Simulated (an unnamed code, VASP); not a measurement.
**One calculation of Mg2SO, two programs**

```
CELL_PARAMETERS angstrom
1.65309 0.95441 5.44195
-1.65309 0.95441 5.44195
0.00000 -1.90883 5.44195
ATOMIC_POSITIONS crystal
O 0.00000 0.00000 0.00000
S 0.50000 0.50000 0.50000
Mg 0.26166 0.26166 0.26166
Mg 0.73834 0.73834 0.73834
```

Alike in both runs: task single point; functional r2SCAN; k mesh 8 × 8 × 8; no spin polarisation.

```csv
,VASP,unnamed code
version,VASP 6.6.1,unnamed code
potentials or method,"VASP PAW PBE potentials, release 64 (O, S, Mg_sv)","plane waves, PAW"
plane-wave cutoff (eV),920,500
occupations,"gaussian, width 0.01 eV",fixed
valence electrons in the cell,32,32
```

|  | VASP | unnamed code | unnamed code less VASP |
| --- | --- | --- | --- |
| gap on the k mesh at the Fermi level (eV) | 1.74 | 1.72 | -0.019 |
| pressure (GPa) | 3.7 | 3.5 | -0.19 |
| traceless stress, the component that is largest in VASP (GPa) | 0.09 | 0.05 | -0.036 |
| rms of the force components (eV/Å) | 0.032 | 0.028 | -0.0041 |

VASP's potentials were made for PBE, not for r2SCAN. Atom by atom the forces differ by 0.004 eV/Å (rms over components).

Time and hardware:

- unnamed code: 5.4 s of wall time on 2 threads of an Arm Neoverse V1, started by `dft run input.yaml --threads 2 --pin off --max-ram 2764MiB --backend cpu --events-out ev --progress --plain --runs-dir out`.

Each run was timed once on a host shared with other jobs, which can slow it. A run may also have computed things that aren't shown. The unnamed code was a development build. These times show the scale of the cost.
